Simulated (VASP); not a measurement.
# Si (P6_3/mmc) in VASP: further runs, part 2 of 2

VASP 6.6.1. The steps go on from the part before.

### 3 Relaxation of shape and atoms at fixed volume, r2SCAN (18.35 Å³/atom)

This run uses another cell than the first one, of 18.35 Å³/atom.

POSCAR

```
Si
1.0
    3.7112571753      0.0000000000      0.0000000000
   -1.8556285877      3.2140429938      0.0000000000
    0.0000000000      0.0000000000      6.1523838734
Si
4
Direct
    0.3333333333      0.6666666667      0.0633502839
    0.6666666667      0.3333333333      0.5633502839
    0.3333333333      0.6666666667      0.4366497161
    0.6666666667      0.3333333333      0.9366497161
```

INCAR.step1

```
SYSTEM = Si
ALGO = Normal
EDIFF = 1E-4
ENCUT = 600
GGA = PE
ISMEAR = 0
LASPH = .TRUE.
LCHARG = .FALSE.
LREAL = .FALSE.
LWAVE = .TRUE.
NELM = 80
PREC = Accurate
SIGMA = 0.02
```

INCAR.step2

```
SYSTEM = Si
ALGO = Normal
EDIFF = 1E-7
EDIFFG = -0.01
ENCUT = 600
IBRION = 2
ISIF = 4
ISMEAR = 0
ISTART = 1
LASPH = .TRUE.
LCHARG = .FALSE.
LMIXTAU = .TRUE.
LREAL = .FALSE.
LWAVE = .FALSE.
METAGGA = R2SCAN
NELM = 80
NSW = 50
PREC = Accurate
SIGMA = 0.02
```

KPOINTS

```
k-points
0
G
  12 12 6
  0 0 0
```

Potentials or basis: VASP PAW PBE potentials, release 64 (Si).

Run with:

```sh
$ cat potpaw_PBE.64/Si/POTCAR > POTCAR
$ cp INCAR.step1 INCAR
$ mpirun -np 1 vasp_std > vasp.out
$ cp INCAR.step2 INCAR
$ mpirun -np 1 vasp_std > vasp.out
```

Run time: 4 min. Hardware: 1 thread of AMD EPYC 9R45 (Zen 5), shared host; peak memory 0.21 GiB.

Results (log left out):

| Property | Result |
| --- | --- |
| Free energy | -34.8272 eV |
| Energy gained by relaxing | 0.0 meV/atom |
| Ionic steps | 3 |
| Pressure after relaxing | 10.8 GPa |
| Band gap on the k mesh | 0.40 eV (least direct gap 1.65 eV) |

Stress tensor (GPa, compression positive):
```
10.80  0.00  0.00
 0.00 10.80  0.00
 0.00  0.00 10.91
```

Final structure:
```
Si
1.0
     3.71131    0.00000    0.00000
    -1.85565    3.21409    0.00000
     0.00000    0.00000    6.15222
Si
4
Direct
  0.33333 0.66667 0.06343
  0.66667 0.33333 0.56343
  0.33333 0.66667 0.43657
  0.66667 0.33333 0.93657
```

Levels at points of the mesh, in eV from the valence-band top:
```tsv
k point	band 4	band 5	band 6	band 7	band 8	band 9	band 10	band 11	band 12
(0.00, 0.00, 0.00)	-1.76	-1.76	-0.49	0.00	0.00	1.65	2.09	2.09	2.57
(0.50, 0.00, 0.00)	-6.54	-5.37	-3.54	-3.51	-1.67	0.40	2.73	3.08	3.22
(0.00, 0.00, 0.50)	-4.70	-1.08	-1.08	-1.08	-1.08	2.41	2.41	3.17	3.17
(0.50, 0.00, 0.50)	-8.04	-2.83	-2.83	-2.81	-2.81	1.12	1.12	1.68	1.68
```

Caveat: the PAW data sets were made with another functional, which shifts forces and pressure a little. A k mesh can miss the band edges.

### 4 Relaxation of cell and atoms, r2SCAN, target pressure 1 GPa, at which the enthalpy is minimised

This run uses another cell than the first one, of 19.97 Å³/atom.

POSCAR

```
Si
1.0
    3.8195122907      0.0000000000      0.0000000000
   -1.9097561454      3.3077946738      0.0000000000
    0.0000000000      0.0000000000      6.3213044081
Si
4
Direct
    0.3333333333      0.6666666667      0.0630908785
    0.6666666667      0.3333333333      0.5630908785
    0.3333333333      0.6666666667      0.4369091215
    0.6666666667      0.3333333333      0.9369091215
```

INCAR.step1

```
ALGO     = Normal         # electronic algorithm
EDIFF    = 1E-4           # SCF threshold, eV
ENCUT    = 600            # plane-wave cutoff, eV
GGA      = PE             # functional
ISMEAR   = 0              # smearing method
LASPH    = T              # aspherical terms in the spheres
LCHARG   = F              # write CHGCAR
LREAL    = F              # projectors in reciprocal space
LWAVE    = T              # write WAVECAR
NELM     = 100            # most SCF steps
PREC     = Accurate       # precision mode
SIGMA    = 0.02           # smearing width, eV
```

INCAR.step2

```
ALGO     = Normal         # electronic algorithm
EDIFF    = 1E-7           # SCF threshold, eV
EDIFFG   = -0.008         # ionic threshold
ENCUT    = 600            # plane-wave cutoff, eV
IBRION   = 2              # ionic algorithm
ISIF     = 3              # what is computed and relaxed
ISMEAR   = 0              # smearing method
ISTART   = 1            
LASPH    = T              # aspherical terms in the spheres
LCHARG   = F              # write CHGCAR
LMIXTAU  = T            
LREAL    = F              # projectors in reciprocal space
LWAVE    = F              # write WAVECAR
METAGGA  = R2SCAN         # meta-GGA
NELM     = 100            # most SCF steps
NSW      = 70             # ionic steps
PREC     = Accurate       # precision mode
PSTRESS  = 10.0         
SIGMA    = 0.02           # smearing width, eV
```

KPOINTS

```
k-points
0
Gamma
  12 12 6
```

Run with:

```sh
$ cat potpaw_PBE.64/Si/POTCAR > POTCAR
$ cp INCAR.step1 INCAR
$ mpirun -np 1 vasp_std > vasp.out
$ cp INCAR.step2 INCAR
$ mpirun -np 1 vasp_std > vasp.out
```

Wall time 14 min (1 thread of Intel Xeon 8259CL, shared host); peak memory 0.28 GiB.

The run converged. Its results:

```
Free energy                                                : -35.0456 eV
Relaxed volume                                             : 19.91 Å³/atom
Relaxed cell                                               : a = 3.816 Å, b = 3.816 Å, c = 6.316 Å, α = 90.00°, β = 90.00°, γ = 120.00°
Space group after relaxing (to 0.1 Å)                      : P6_3/mmc (No. 194)
Energy change on relaxing (the run minimises the enthalpy) : +0.3 meV/atom
Ionic steps                                                : 3
Pressure after relaxing                                    : 1.0 GPa
Band gap on the k mesh                                     : 0.60 eV (least direct gap 1.41 eV)
```

The path:
```tsv
step	energy change (eV)	largest force (eV/Å)	pressure (GPa)	volume (Å³)
1	0.0000	0.0005	0.73	79.86
2	0.0023	0.0026	1.22	79.48
3	0.0012	0.0017	1.01	79.65
```

Final structure:
```
Si
1.0
     3.81604    0.00000    0.00000
    -1.90802    3.30479    0.00000
     0.00000    0.00000    6.31568
Si
4
Direct
  0.33333 0.66667 0.06309
  0.66667 0.33333 0.56309
  0.33333 0.66667 0.43691
  0.66667 0.33333 0.93691
```

Levels at points of the mesh, in eV from the valence-band top:
| k point | band 4 | band 5 | band 6 | band 7 | band 8 | band 9 | band 10 | band 11 | band 12 |
| --- | --- | --- | --- | --- | --- | --- | --- | --- | --- |
| (0.00, 0.00, 0.00) | -1.62 | -1.62 | -0.39 | 0.00 | 0.00 | 1.41 | 2.17 | 2.17 | 2.56 |
| (0.50, 0.00, 0.00) | -6.26 | -4.93 | -3.26 | -3.15 | -1.54 | 0.60 | 2.66 | 3.22 | 3.33 |
| (0.00, 0.00, 0.50) | -4.43 | -0.99 | -0.99 | -0.99 | -0.99 | 2.19 | 2.19 | 3.20 | 3.20 |
| (0.50, 0.00, 0.50) | -7.62 | -2.61 | -2.61 | -2.58 | -2.58 | 1.15 | 1.15 | 1.88 | 1.88 |

Caveat: the cell is relaxed towards a set pressure, so the run minimises the enthalpy, not the energy; the PAW data sets were made with another functional, which shifts forces and pressure a little. A k mesh can miss the band edges.

### 5 Single point, r2SCAN

POSCAR

```
Si
1.0
    1.9159541788      3.3185299827      0.0000000000
    0.0000000000      0.0000000000      6.3418199365
    5.7478625365     -3.3185299826      0.0000000000
Si
8
Direct
    0.5000000000      0.0630908785      0.8333333333
    0.0000000000      0.0630908785      0.3333333333
    0.5000000000      0.5630908785      0.1666666667
    0.0000000000      0.5630908785      0.6666666667
    0.5000000000      0.4369091215      0.8333333333
    0.0000000000      0.4369091215      0.3333333333
    0.5000000000      0.9369091215      0.1666666667
    0.0000000000      0.9369091215      0.6666666667
```

INCAR.step1

```
SYSTEM = Si
ALGO = Normal
EDIFF = 1E-5
ENCUT = 550
GGA = PE
GGA_COMPAT = .False.
ISMEAR = 0
LASPH = .True.
LCHARG = .False.
LREAL = .False.
LWAVE = .True.
NBANDS = 26
NELM = 120
PREC = Accurate
SIGMA = 0.1
```

INCAR.step2

```
SYSTEM = Si
ALGO = Normal
EDIFF = 1E-6
ENCUT = 550
GGA_COMPAT = .False.
ISIF = 2
ISMEAR = 0
ISTART = 1
LASPH = .True.
LCHARG = .False.
LMIXTAU = .True.
LREAL = .False.
LWAVE = .False.
METAGGA = R2SCAN
NBANDS = 26
NELM = 120
PREC = Accurate
SIGMA = 0.1
```

KPOINTS

```
k-points
0
Gamma
  8 6 6
  0 0 0
```

Run with:

```sh
$ cat potpaw_PBE.64/Si/POTCAR > POTCAR
$ cp INCAR.step1 INCAR
$ mpirun -np 1 vasp_std > vasp.out
$ cp INCAR.step2 INCAR
$ mpirun -np 1 vasp_std > vasp.out
```

It took 23 min on 1 thread of Oxide Virtual Turin-like, shared host; peak memory 0.42 GiB.

It converged, with:

```yaml
Free_energy: -70.0940 eV
Pressure: -0.2 GPa
Largest_force: 0.004 eV/Å
Band_gap_on_the_k_mesh: 0.62 eV
```

Forces in eV/Å, atoms in the order of the input:
```
Si  -0.001  0.000 -0.004
Si  -0.001  0.000 -0.004
Si   0.001  0.000 -0.004
Si   0.001  0.000 -0.004
Si  -0.001  0.000  0.004
Si  -0.001  0.000  0.004
Si   0.001  0.000  0.004
Si   0.001  0.000  0.004
```

Levels at points of the mesh, in eV from the valence-band top:
| k point | band 14 | band 15 | band 16 | band 17 | band 18 | band 19 |
| --- | --- | --- | --- | --- | --- | --- |
| (0.00, 0.00, 0.00) | -0.38 | 0.00 | 0.00 | 0.62 | 1.38 | 2.17 |
| (0.50, 0.00, 0.00) | -2.89 | -2.74 | -2.74 | 1.54 | 1.54 | 4.11 |
| (0.00, 0.50, 0.00) | -0.98 | -0.98 | -0.98 | 1.15 | 1.15 | 1.90 |
| (0.50, 0.50, 0.00) | -2.39 | -2.39 | -2.39 | 2.07 | 2.07 | 2.07 |
| (0.00, 0.00, 0.50) | -1.46 | -0.92 | -0.92 | 1.25 | 1.25 | 3.25 |
| (0.50, 0.00, 0.50) | -3.10 | -1.53 | -1.53 | 0.62 | 0.62 | 2.65 |
| (0.00, 0.50, 0.50) | -1.94 | -1.94 | -1.94 | 1.77 | 1.77 | 1.77 |
| (0.50, 0.50, 0.50) | -2.55 | -2.55 | -2.55 | 1.15 | 1.15 | 1.15 |

Caveat: the PAW data sets were made with another functional, which shifts forces and pressure a little.

### 6 Summary

```tsv
task	cell	k mesh	cutoff (eV)	smearing	gap on the mesh (eV)	pressure (GPa)
relaxation of shape and atoms at fixed volume	relaxed from a = 3.669, b = 3.669, c = 6.089 Å, angles 90.0, 90.0, 120.0°, 4 atoms, atomic positions A	12 × 12 × 6	600	gaussian 0.02 eV	0.31	15.8
relaxation of shape and atoms at fixed volume	relaxed from a = 3.711, b = 3.711, c = 6.152 Å, angles 90.0, 90.0, 120.0°, 4 atoms, atomic positions B	12 × 12 × 6	600	gaussian 0.02 eV	0.40	10.8
relaxation of cell and atoms	relaxed to 1 GPa from a = 3.820, b = 3.820, c = 6.321 Å, angles 90.0, 90.0, 120.0°, 4 atoms, atomic positions C	12 × 12 × 6	600	gaussian 0.02 eV	0.60	1.0
single point	a = 3.832, b = 6.342, c = 6.637 Å, 8 atoms, atomic positions D	8 × 6 × 6	550	gaussian 0.1 eV	0.62	-0.2
```

Alike in all rows: level r2SCAN; potentials or basis VASP PAW PBE potentials, release 64 (Si); no spin polarisation.

Caveats: the PAW data sets were made with another functional, which shifts forces and pressure a little; the cell is relaxed towards a set pressure, so the run minimises the enthalpy, not the energy (at least some runs).

Total energies depend on the potentials used, so only differences within one code and one set of settings carry meaning.
